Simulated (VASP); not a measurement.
# BeH2 (Pmma) in VASP: a series of runs

Runs on BeH2. Level: PBE. Tasks: single point.

Program: VASP 6.6.1. These are calculated values, not measurements. Logs are shortened: lines on timing, memory, paths and dates and some standing lists are left out, and cuts for length are marked.

## (1) The cell of the first run

The structure is orthorhombic, space group Pmma (No. 51). Conventional cell: a = 3.925 Å, b = 6.118 Å, c = 5.698 Å, α = 90.00°, β = 90.00°, γ = 90.00°. Be (site symmetry m) has 4 H at 1.20 to 1.54 Å within 1.6 Å. Within 1.2 Å of Be (site symmetry mm2) lie 4 H at 0.85 to 1.19 Å. Within 1.6 Å of H (site symmetry 2) lie 2 Be at 1.20 Å. Within 1.6 Å of H (site symmetry mm2) lie 2 Be at 1.20 Å. H (site symmetry m) has 1 Be at 0.85 Å within 1.2 Å. H (site symmetry 2/m) has 2 Be at 1.19 Å within 1.6 Å.

The cell was built from a structure type or drawn by symmetry, and may not be a known phase.

## (2) Single point, PBE

File INCAR:

```
PREC = Accurate ; ENCUT = 520
EDIFF = 1E-6 ; ISMEAR = 0
SIGMA = 0.1 ; LREAL = Auto
LASPH = T ; NELM = 60
ALGO = Normal ; ISIF = 2
LWAVE = F ; LCHARG = F
GGA = PE ; NBANDS = 27
```

File KPOINTS:

```
regular mesh
0
Gamma
  4 4 4
```

File POSCAR:

```
BeH2
1.0
    3.9245313900      0.0000000000      0.0000000000
    0.0000000000      6.1177384900      0.0000000000
    0.0000000000      0.0000000000      5.6984426700
Be H
6 12
Direct
    0.7500000000      0.3046198400      0.1196049900
    0.2500000000      0.6953801600      0.8803950100
    0.2500000000      0.3046198400      0.8803950100
    0.7500000000      0.6953801600      0.1196049900
    0.2500000000      0.0000000000      0.6189374900
    0.7500000000      0.0000000000      0.3810625100
    0.0000000000      0.3231903500      0.0000000000
    0.5000000000      0.3231903500      0.0000000000
    0.7500000000      0.5000000000      0.1414051300
    0.7500000000      0.1160817000      0.2978702100
    0.2500000000      0.5000000000      0.8585948700
    0.5000000000      0.6768096500      0.0000000000
    0.0000000000      0.6768096500      0.0000000000
    0.2500000000      0.8839183000      0.7021297900
    0.2500000000      0.1160817000      0.7021297900
    0.7500000000      0.8839183000      0.2978702100
    0.5000000000      0.0000000000      0.5000000000
    0.0000000000      0.0000000000      0.5000000000
```

Potentials or basis: VASP PAW PBE potentials, release 64 (Be, H).

On the command line:

```bash
$ cat potpaw_PBE.64/Be/POTCAR potpaw_PBE.64/H/POTCAR > POTCAR
$ mpirun -np 1 vasp_std > vasp.out
```

OUTCAR:

```text
PREC = Accurate
   ENCUT = 520
   EDIFF = 1E-6
   ISMEAR = 0
   LREAL = Auto
   LASPH = T
   NELM = 60
   ISIF = 2
   GGA = PE

 ion  position               nearest neighbor table
   1  0.750  0.305  0.120-   7 1.20   8 1.20   9 1.20  10 1.54   6 2.39
   2  0.250  0.695  0.880-  12 1.20  13 1.20  11 1.20  14 1.54   5 2.39
   3  0.250  0.305  0.880-   7 1.20   8 1.20  11 1.20  15 1.54   5 2.39
   4  0.750  0.695  0.120-  12 1.20  13 1.20   9 1.20  16 1.54   6 2.39
   5  0.250  0.000  0.619-  14 0.85  15 0.85  17 1.19  18 1.19   6 2.38   6 2.38   2 2.39   3 2.39

   6  0.750  0.000  0.381-  10 0.85  16 0.85  17 1.19  18 1.19   5 2.38   5 2.38   1 2.39   4 2.39

   7  0.000  0.323  0.000-   1 1.20   3 1.20
   8  0.500  0.323  0.000-   1 1.20   3 1.20
   9  0.750  0.500  0.141-   1 1.20   4 1.20
  10  0.750  0.116  0.298-   6 0.85   1 1.54
  11  0.250  0.500  0.859-   2 1.20   3 1.20
  12  0.500  0.677  0.000-   2 1.20   4 1.20
  13  0.000  0.677  0.000-   2 1.20   4 1.20
  14  0.250  0.884  0.702-   5 0.85   2 1.54
  15  0.250  0.116  0.702-   5 0.85   3 1.54
  16  0.750  0.884  0.298-   6 0.85   4 1.54
  17  0.500  0.000  0.500-   5 1.19   6 1.19
  18  0.000  0.000  0.500-   5 1.19   6 1.19

  LATTYP: Found a simple orthorhombic cell.
 ALAT       =     3.9245313900
 B/A-ratio  =     1.4520058839
 C/A-ratio  =     1.5588456002

  Lattice vectors:

 A1 = (  -3.9245313900,   0.0000000000,   0.0000000000)
 A2 = (   0.0000000000,   0.0000000000,   5.6984426700)
 A3 = (   0.0000000000,   6.1177384900,   0.0000000000)

Analysis of symmetry for initial positions (statically):
=====================================================================
 Subroutine PRICEL returns:
 Original cell was already a primitive cell.

 Routine SETGRP: Setting up the symmetry group for a
 simple orthorhombic supercell.

 Subroutine GETGRP returns: Found  8 space group operations
 (whereof  4 operations were pure point group operations)
 out of a pool of  8 trial point group operations.

The static configuration has the point symmetry C_2h.
 The point group associated with its full space group is D_2h.

Analysis of symmetry for dynamics (positions and initial velocities):
=====================================================================
 Subroutine PRICEL returns:
 Original cell was already a primitive cell.

 Routine SETGRP: Setting up the symmetry group for a
 simple orthorhombic supercell.

 Subroutine GETGRP returns: Found  8 space group operations
 (whereof  4 operations were pure point group operations)
 out of a pool of  8 trial point group operations.

The dynamic configuration has the point symmetry C_2h.
 The point group associated with its full space group is D_2h.

 Subroutine INISYM returns: Found  8 space group operations
 (whereof  4 operations are pure point group operations),
 and found     1 'primitive' translations

----------------------------------------------------------------------------------------

                                     Primitive cell

  volume of cell :     136.8154

  direct lattice vectors                    reciprocal lattice vectors
     3.924531390  0.000000000  0.000000000     0.254807492  0.000000000  0.000000000
     0.000000000  6.117738490  0.000000000     0.000000000  0.163459095  0.000000000
     0.000000000  0.000000000  5.698442670     0.000000000  0.000000000  0.175486542

  length of vectors
     3.924531390  6.117738490  5.698442670     0.254807492  0.163459095  0.175486542

  position of ions in fractional coordinates (direct lattice)
     0.750000000  0.304619840  0.119604990
     0.250000000  0.695380160  0.880395010
     0.250000000  0.304619840  0.880395010
     0.750000000  0.695380160  0.119604990
     0.250000000  0.000000000  0.618937490
     0.750000000  0.000000000  0.381062510
[... 10 lines left out ...]
     0.500000000  0.000000000  0.500000000
     0.000000000  0.000000000  0.500000000

  ion indices of the primitive-cell ions
   primitive index   ion index
                 1           1
                 2           2
                 3           3
                 4           4
                 5           5
                 6           6
[... 10 lines left out ...]
                17          17
                18          18

----------------------------------------------------------------------------------------

 KPOINTS: regular mesh

Automatic generation of k-mesh.
 Grid dimensions read from file:
 generate k-points for:    4    4    4

 Generating k-lattice:

  Cartesian coordinates                     Fractional coordinates (reciprocal lattice)
     0.063701873  0.000000000  0.000000000     0.250000000  0.000000000  0.000000000
     0.000000000  0.040864774  0.000000000     0.000000000  0.250000000  0.000000000
     0.000000000  0.000000000  0.043871636     0.000000000  0.000000000  0.250000000

  Length of vectors
     0.063701873  0.040864774  0.043871636

  Shift w.r.t. Gamma in fractional coordinates (k-lattice)
     0.000000000  0.000000000  0.000000000

 Subroutine IBZKPT returns following result:
 ===========================================

 Found     27 irreducible k-points:

 Following reciprocal coordinates:
            Coordinates               Weight
  0.000000  0.000000  0.000000      1.000000
  0.250000  0.000000  0.000000      2.000000
  0.500000  0.000000  0.000000      1.000000
  0.000000  0.250000  0.000000      2.000000
  0.250000  0.250000  0.000000      4.000000
  0.500000  0.250000  0.000000      2.000000
[... 16 lines left out ...]
  0.250000  0.250000  0.500000      4.000000
  0.500000  0.250000  0.500000      2.000000
 [... further k-points ...]
   k-points           NKPTS =     27   k-points in BZ     NKDIM =     27   number of bands    NBANDS=     27
   number of dos      NEDOS =    301   number of ions     NIONS =     18
   total plane-waves  NPLWV =  60480
   dimension x,y,z NGX =    30 NGY =   48 NGZ =   42
   dimension x,y,z NGXF=    60 NGYF=   96 NGZF=   84
   ions per type =               6  12
   NGX,Y,Z   is equivalent  to a cutoff of  12.71, 13.04, 12.25 a.u.
   NGXF,Y,Z  is equivalent  to a cutoff of  25.42, 26.09, 24.51 a.u.
 SYSTEM =  unknown system
   PREC   = accura    normal or accurate (medium, high low for compatibility)
   ISTART =      0    job   : 0-new  1-cont  2-samecut
   ICHARG =      2    charge: 1-file 2-atom 10-const
   ISPIN  =      1    spin polarized calculation?
   LNONCOLLINEAR =      F non collinear calculations
   LSORBIT =      F    spin-orbit coupling
   LASPH  =      T    aspherical Exc in radial PAW
   ENCUT  =  520.0 eV  38.22 Ry    6.18 a.u.   7.30 11.37 10.60*2*pi/ulx,y,z
   NELM   =     60;   NELMIN=  2; NELMDL= -5     # of ELM steps
   EDIFF  = 0.1E-05   stopping-criterion for ELM
   LREAL  =      T    real-space projection
   EDIFFG = 0.1E-04   stopping-criterion for IOM
   NSW    =      0    number of steps for IOM
   IBRION =     -1    ionic relax: 0-MD 1-quasi-New 2-CG
   NFREE  =      0    steps in history (QN), initial steepest desc. (CG)
   ISIF   =      2    stress and relaxation
   ISYM   =      2    0-nonsym 1-usesym 2-fastsym
   POTIM  = 0.5000    time-step for ionic-motion
   TEBEG  =    0.0;   TEEND  =   0.0 temperature during run
   PSTRESS=    0.0 pullay stress
   NELECT =      24.0000    total number of electrons
   NUPDOWN=      -1.0000    fix difference up-down
   EMIN   =  10.00;   EMAX   =-10.00  energy-range for DOS
   EFERMI =   0.00;   METHOD = LEGACY
   ISMEAR =     0;   SIGMA  =   0.10  broadening in eV -4-tet -1-fermi 0-gaus
   EFERMI_NEDOS =   21; number of points for ismear=-14 and -15
   IALGO  =     38    algorithm
   IMIX   =      4    mixing-type and parameters
     AMIX     =   0.40;   BMIX     =  1.00
     AMIX_MAG =   1.60;   BMIX_MAG =  1.00
  volume/ion in A,a.u.               =       7.60        51.29
  Fermi-wavevector in a.u.,A,eV,Ry     =   0.916432  1.731805 11.426822  0.839848
  Thomas-Fermi vector in A             =   2.041287
   LORBIT       =      0    0 simple, 1 ext, 2 COOP (PROOUT), +10 PAW based schemes
   GGA     = PE    functional components
   LHFCALC =     F    Hartree Fock is set to
   AEXX    =    0.0000 exact exchange contribution
   IVDW    =     0    specifies the selected vdW correction
   LEPSILON=     F    determine dielectric tensor
   LRPA    =     F    only Hartree local field effects (RPA)
 non-spin polarized calculation
 Gauss-broadening in eV      SIGMA  =   0.10
  energy-cutoff  :      520.00
  volume of cell :      136.82
 maximum number of plane-waves:      3709
 NGX is ok and might be reduce to    30
   NGX = 15   NGY = 23   NGZ = 21

 number of electron      23.9999998 magnetization

 Free energy of the ion-electron system (eV)
  ---------------------------------------------------
  ext. energy  EPLUGINS =         0.00000000
  ---------------------------------------------------
  free energy    TOTEN  =       -41.58024232 eV

  energy without entropy =      -41.58024232  energy(sigma->0) =      -41.58024232

 E-fermi :  -1.6709     XC(G=0):  -7.3721

 val. band max:       -2.1215813073   @ k =   0.0000   0.0000   0.0000
 cond. band min:       2.3755026271   @ k =   0.0000   0.0000   0.5000
 fundamental gap:      4.4970839344
 Fermi energy:        -1.6709209723

 k-point     1 :       0.0000    0.0000    0.0000
  band No.  band energies     occupation
      1     -10.5347      2.00000
      2      -8.3116      2.00000
      3      -6.8757      2.00000
      4      -6.3483      2.00000
      5      -5.0705      2.00000
      6      -4.9212      2.00000
[... 16 lines left out ...]
     23       8.9038      0.00000
     24       8.9115      0.00000

 k-point     2 :       0.2500    0.0000    0.0000
  band No.  band energies     occupation
      1     -10.1059      2.00000
      2      -7.9583      2.00000
      3      -7.1070      2.00000
      4      -6.5314      2.00000
      5      -6.1481      2.00000
      6      -4.3098      2.00000
[... 16 lines left out ...]
     23       8.7993      0.00000
     24       9.1247      0.00000
[... 565 lines left out ...]
     23       8.4244      0.00000
     24       9.0948      0.00000

 k-point    24 :       0.5000    0.2500    0.5000
  band No.  band energies     occupation
      1      -8.7828      2.00000
      2      -8.7828      2.00000
      3      -7.1687      2.00000
      4      -7.1687      2.00000
      5      -5.5455      2.00000
      6      -5.5455      2.00000
[... 16 lines left out ...]
     23       8.4336      0.00000
     24       8.4336      0.00000

 [... further k-points ...]

 [bands above 24 left out]

------------------------ aborting loop because EDIFF is reached ----------------------------------------

  FORCE on cell =-STRESS in cart. coord.  units (eV):
  Direction    XX          YY          ZZ          XY          YZ          ZX
  --------------------------------------------------------------------------------------
  -------------------------------------------------------------------------------------
  Total       29.0797975     60.3811266     34.5723593      0.0000000      0.0000000     -0.0000000
  in kB      340.5391611    707.0935817    404.8598423      0.0000000      0.0000000     -0.0000000
  external PRESSURE =     484.1641950 kB  Pullay stress =       0.0000000 kB

 VOLUME and BASIS-vectors are now :
 -----------------------------------------------------------------------------
  energy-cutoff  :      520.00
  volume of cell :      136.82
      direct lattice vectors                 reciprocal lattice vectors
     3.924531390  0.000000000  0.000000000     0.254807492  0.000000000  0.000000000
     0.000000000  6.117738490  0.000000000     0.000000000  0.163459095  0.000000000
     0.000000000  0.000000000  5.698442670     0.000000000  0.000000000  0.175486542

 POSITION                                       TOTAL-FORCE (eV/Angst)
 -----------------------------------------------------------------------------------
      2.94340      1.86358      0.68156        -0.000000     -3.981838      3.153011
      0.98113      4.25415      5.01688        -0.000000      3.981838     -3.153011
      0.98113      1.86358      5.01688        -0.000000     -3.981838     -3.153011
      2.94340      4.25415      0.68156        -0.000000      3.981838      3.153011
      0.98113      0.00000      3.52698        -0.000000      0.000000    -19.471394
      2.94340      0.00000      2.17146        -0.000000      0.000000     19.471394
[... 10 lines left out ...]
      1.96227      0.00000      2.84922        -0.000000      0.000000      0.000000
      0.00000      0.00000      2.84922        -0.000000      0.000000      0.000000
 -----------------------------------------------------------------------------------
    total drift:                               -0.000000      0.000000      0.000000

  FREE ENERGIE OF THE ION-ELECTRON SYSTEM (eV)
  ---------------------------------------------------
  free  energy   TOTEN  =       -41.5802423170 eV

  energy  without entropy=      -41.5802423170  energy(sigma->0) =      -41.58024232
```

It took 3.6 min on 1 thread of Oxide Virtual Turin-like, shared host; peak memory 0.21 GiB.

What came out:

```
Free energy            : -41.5802 eV
Pressure               : 48.4 GPa
Largest force          : 22.364 eV/Å
Band gap on the k mesh : 4.50 eV (least direct gap 4.81 eV)
```

Forces in eV/Å, atoms in the order of the input:
```
Be    0.000  -3.982   3.153
Be    0.000   3.982  -3.153
Be    0.000  -3.982  -3.153
Be    0.000   3.982   3.153
Be    0.000   0.000 -19.471
Be    0.000   0.000  19.471
H     0.000  -0.759   0.000
H     0.000  -0.759   0.000
H     0.000   0.000   2.715
H     0.000  18.669 -12.313
H     0.000   0.000  -2.715
H     0.000   0.759   0.000
H     0.000   0.759   0.000
H     0.000 -18.669  12.313
H     0.000  18.669  12.313
H     0.000 -18.669 -12.313
H     0.000   0.000   0.000
H     0.000   0.000   0.000
```

Caveat: atoms lie so close that the PAW spheres overlap strongly, which falsifies energies and pressures; the cell stands under pressure; forces of over 1 eV/Å act on the atoms, so gaps and moduli don't describe the material at rest. A k mesh can miss the band edges.

(Continued in part 2 of 2.)
